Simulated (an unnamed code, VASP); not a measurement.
One calculation of Sr, two programs

```
Sr
1.0
     0.00000    2.90289    2.90289
     2.90289    0.00000    2.90289
     2.90289    2.90289    0.00000
Sr
1
Cartesian
  0.0000 0.0000 0.0000
```

Alike in both runs: task single point; functional LDA; k mesh 9 × 9 × 9; no spin polarisation.

```csv
,VASP,unnamed code
version,VASP 6.6.1,unnamed code
potentials or method,"VASP PAW LDA potentials, release 64 (Sr_sv), cutoff 500 eV","plane waves (420 eV) with PAW, scalar-relativistic"
occupations,"methfessel-paxton of order 1, width 0.03 eV","cold, width 0.03 eV"
valence electrons in the cell,10,10
```

|  | VASP | unnamed code | unnamed code less VASP |
| --- | --- | --- | --- |
| pressure (GPa) | 0.0 | 0.0 | -0.01 |

LDA's correlation is that of Perdew and Zunger in VASP and of Perdew and Wang (1992) in the unnamed code.

Run times:

|  | VASP | unnamed code |
| --- | --- | --- |
| wall time | not given | 0.71 s |
| run on | 1 core | 2 threads |
| processor | Intel Xeon 8259CL | Arm Neoverse V1 |
| launch command | `mpirun -np 1 vasp_std > vasp.out` | `dft run input.yaml --threads 2 --pin off --max-ram 5120MiB --backend cpu --events-out ev --progress --plain --runs-dir out` |

Each time is that of a single run on a shared host, so it is rough. A time includes anything else that the run computed. The unnamed code was a development build. These times show the scale of the cost.
